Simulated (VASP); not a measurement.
# TiB (F-43m) in VASP: further runs, part 2 of 2

VASP 6.6.1.

### Step 3. Single point, r2SCAN, collinear spin

POSCAR

```
TiB
1.0
    0.0000000000      2.1010000000      2.1010000000
    2.1010000000      0.0000000000      2.1010000000
    2.1010000000      2.1010000000      0.0000000000
Ti B
1 1
Direct
    0.2500000000      0.2500000000      0.2500000000
    0.0000000000      0.0000000000      0.0000000000
```

INCAR.step1

```
SYSTEM = TiB
PREC = Accurate
ENCUT = 550
ISMEAR = -1
SIGMA = 0.05
LREAL = .FALSE.
LASPH = .TRUE.
NELM = 200
ISPIN = 2
MAGMOM = 1.4 0
NUPDOWN = 1.4
LMAXMIX = 4
NBANDS = 18
GGA = PE
ALGO = Normal
EDIFF = 1E-5
LWAVE = .TRUE.
LCHARG = .FALSE.
GGA_COMPAT = .FALSE.
```

INCAR.step2

```
SYSTEM = TiB
PREC = Accurate
ENCUT = 550
EDIFF = 1E-6
ISMEAR = -1
SIGMA = 0.05
LREAL = .FALSE.
LASPH = .TRUE.
NELM = 200
ALGO = Normal
ISIF = 2
LWAVE = .FALSE.
LCHARG = .FALSE.
ISPIN = 2
MAGMOM = 1.4 0
LORBIT = 11
NUPDOWN = 1.4
LMAXMIX = 4
METAGGA = R2SCAN
LMIXTAU = .TRUE.
NBANDS = 18
ISTART = 1
GGA_COMPAT = .FALSE.
```

KPOINTS

```
Automatic mesh
0
G
  12 12 12
  0 0 0
```

Potentials or basis: VASP PAW PBE potentials, release 64 (Ti_sv, B).

Started as:

```sh
$ cat potpaw_PBE.64/Ti_sv/POTCAR potpaw_PBE.64/B/POTCAR > POTCAR
$ cp INCAR.step1 INCAR
$ mpirun -np 1 vasp_std > vasp.out
$ cp INCAR.step2 INCAR
$ mpirun -np 1 vasp_std > vasp.out
```

OUTCAR:

```text
SYSTEM = TiB
   PREC = Accurate
   ENCUT = 550
   EDIFF = 1E-6
   ISMEAR = -1
   LREAL = .FALSE.
   LASPH = .TRUE.
   NELM = 200
   ISIF = 2
   ISPIN = 2
   LORBIT = 11
   NUPDOWN = 1.4
   METAGGA = R2SCAN
   ISTART = 1

 ion  position               nearest neighbor table
   1  0.250  0.250  0.250-   2 1.82   2 1.82   2 1.82   2 1.82
   2  0.000  0.000  0.000-   1 1.82   1 1.82   1 1.82   1 1.82

  LATTYP: Found a face centered cubic cell.
 ALAT       =     4.2020000000

  Lattice vectors:

 A1 = (   0.0000000000,   2.1010000000,   2.1010000000)
 A2 = (   2.1010000000,   0.0000000000,   2.1010000000)
 A3 = (   2.1010000000,   2.1010000000,   0.0000000000)

Analysis of symmetry for initial positions (statically):
=====================================================================
 Subroutine PRICEL returns:
 Original cell was already a primitive cell.

 Routine SETGRP: Setting up the symmetry group for a
 face centered cubic supercell.

 Subroutine GETGRP returns: Found 24 space group operations
 (whereof 24 operations were pure point group operations)
 out of a pool of 48 trial point group operations.
[... 1195 lines left out ...]
     18      39.1818      0.00000

 [... further k-points ...]

------------------------ aborting loop because EDIFF is reached ----------------------------------------

  FORCE on cell =-STRESS in cart. coord.  units (eV):
  Direction    XX          YY          ZZ          XY          YZ          ZX
  --------------------------------------------------------------------------------------
  -------------------------------------------------------------------------------------
  Total       15.5809440     15.5809440     15.5809440      0.0000000     -0.0000000      0.0000000
  in kB     1345.8485687   1345.8485687   1345.8485687      0.0000000     -0.0000000      0.0000000
  external PRESSURE =    1345.8485687 kB  Pullay stress =       0.0000000 kB

 VOLUME and BASIS-vectors are now :
 -----------------------------------------------------------------------------
  energy-cutoff  :      550.00
  volume of cell :       18.55
      direct lattice vectors                 reciprocal lattice vectors
     0.000000000  2.101000000  2.101000000    -0.237981913  0.237981913  0.237981913
     2.101000000  0.000000000  2.101000000     0.237981913 -0.237981913  0.237981913
     2.101000000  2.101000000  0.000000000     0.237981913  0.237981913 -0.237981913

 POSITION                                       TOTAL-FORCE (eV/Angst)
 -----------------------------------------------------------------------------------
      1.05050      1.05050      1.05050        -0.000000     -0.000000     -0.000000
      0.00000      0.00000      0.00000         0.000000      0.000000      0.000000
 -----------------------------------------------------------------------------------
    total drift:                               -0.000001     -0.000001     -0.000001

  FREE ENERGIE OF THE ION-ELECTRON SYSTEM (eV)
  ---------------------------------------------------
  free  energy   TOTEN  =       -15.0119381217 eV

  energy  without entropy=      -15.0021478355  energy(sigma->0) =      -15.00704298

 total charge

# of ion       s       p       d       tot
------------------------------------------
    1        2.319   6.337   2.601  11.257
    2        0.984   1.398   0.000   2.382
--------------------------------------------------
tot          3.304   7.735   2.601  13.640

 magnetization (x)

# of ion       s       p       d       tot
------------------------------------------
    1        0.031   0.113   0.605   0.749
    2        0.019   0.430   0.000   0.449
--------------------------------------------------
tot          0.050   0.544   0.605   1.198
```

OUTCAR.step1:

```text
SYSTEM = TiB
   PREC = Accurate
   ENCUT = 550
   ISMEAR = -1
   LREAL = .FALSE.
   LASPH = .TRUE.
[... 1250 lines left out ...]
      1.05050      1.05050      1.05050         0.000000      0.000000      0.000000
      0.00000      0.00000      0.00000        -0.000000     -0.000000     -0.000000
 -----------------------------------------------------------------------------------
    total drift:                               -0.000001     -0.000001     -0.000002

  FREE ENERGIE OF THE ION-ELECTRON SYSTEM (eV)
  ---------------------------------------------------
  free  energy   TOTEN  =        -9.2314832793 eV

  energy  without entropy=       -9.2196292548  energy(sigma->0) =       -9.22555627
```

OSZICAR.step1:

```text
N       E                     dE             d eps       ncg     rms          rms(c)
DAV:   1     0.135916108801E+03    0.13592E+03   -0.74326E+03  5200   0.106E+03
DAV:   2    -0.206334749633E+01   -0.13798E+03   -0.12901E+03  5322   0.290E+02
DAV:   3    -0.110615685770E+02   -0.89982E+01   -0.87160E+01  6456   0.728E+01
DAV:   4    -0.116254592696E+02   -0.56389E+00   -0.56111E+00  6130   0.134E+01
DAV:   5    -0.116382935266E+02   -0.12834E-01   -0.12832E-01  5762   0.202E+00    0.251E+01
DAV:   6    -0.906902184237E+01    0.25693E+01   -0.31635E+00  6570   0.296E+01    0.676E+00
DAV:   7    -0.917069524434E+01   -0.10167E+00   -0.51439E-01  5626   0.628E+00    0.459E+00
DAV:   8    -0.921402539061E+01   -0.43330E-01   -0.10482E-01  6344   0.336E+00    0.243E+00
DAV:   9    -0.923008181304E+01   -0.16056E-01   -0.25955E-02  6016   0.147E+00    0.100E+00
DAV:  10    -0.923166130959E+01   -0.15795E-02   -0.38516E-03  5814   0.478E-01    0.228E-01
DAV:  11    -0.923156695474E+01    0.94355E-04   -0.44908E-04  5576   0.195E-01    0.158E-01
DAV:  12    -0.923148809661E+01    0.78858E-04   -0.22418E-04  5476   0.143E-01    0.782E-02
DAV:  13    -0.923148327932E+01    0.48173E-05   -0.15373E-05  4708   0.425E-02
   1 F= -.92314833E+01 E0= -.92255563E+01  d E =-.118540E-01  mag=     1.4000
```

It took 1.7 min on 1 thread of Intel Xeon 8481C, shared host; peak memory 0.18 GiB.

Results:

| Item | Value |
| --- | --- |
| Free energy | -15.0119 eV |
| Pressure | 134.6 GPa |
| Net moment | 1.40 μB per cell |
| Site moments | Ti +0.75; B +0.45 μB |
| Valence electrons inside the program's atomic spheres | Ti 11.26; B 2.38 |

Caveat: the cell stands under pressure; the PAW data sets were made with another functional, which shifts forces and pressure a little; the total moment is fixed, so each spin has its own Fermi level and the state may be an excited one.
